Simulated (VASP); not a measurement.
A run of VASP 6.6.1 is set up as follows.

File INCAR:

```
  ALGO = Fast
  EDIFF = 1E-6
  ENCUT = 520
  GGA = PS
  ISIF = 2
  ISMEAR = 0
  LASPH = True
  LCHARG = False
  LREAL = False
  LWAVE = False
  NBANDS = 39
  NELM = 100
  PREC = Accurate
  SIGMA = 0.1
```

Contents of KPOINTS:

```
k-points
0
Gamma
  10 10 10
```

File POSCAR:

```
TiCo2
1.0
    0.0000000000      3.3418446744      3.3418446744
    3.3418446744      0.0000000000      3.3418446744
    3.2701486249      3.2701486249      0.0716960495
Ti Co
2 4
Direct
    0.4992904951      0.4992904951      0.5021285146
    0.7507095049      0.7507095049      0.7478714854
    0.1250000000      0.1250000000      0.1250000000
    0.6250000000      0.1250000000      0.1250000000
    0.1250000000      0.1250000000      0.6250000000
    0.1250000000      0.6250000000      0.1250000000
```

Potentials or basis: VASP PAW PBE potentials, release 64 (Ti_sv, Co).

Run with:

```sh
$ cat potpaw_PBE.64/Ti_sv/POTCAR potpaw_PBE.64/Co/POTCAR > POTCAR
$ mpirun -np 1 vasp_std > vasp.out
```

Problem. What does it give for the pressure?

Solution. -6.2 GPa.

Problem. Predict the band gap on the k mesh.

Solution. Zero (bands 30 and 31 overlap by 0.72 eV).

Stress tensor (GPa, compression positive):
```
-6.20  2.71 -2.71
 2.71 -6.20 -2.71
-2.71 -2.71 -6.20
```

Caveat: the cell differs from its parent crystal (biaxial strain in the a-b plane: +2.0 %, then relaxed in part); the cell stands under tension; the PAW data sets were made with another functional, which shifts forces and pressure a little; the run has no spin polarisation. Spin polarisation is off, so any magnetic state and its effect on volume and gap are missing.

The PBEsol single point behind this (6 atoms in its input) took 29 min of wall time on one MPI rank of Intel Xeon 8259CL. The host was shared with other jobs.
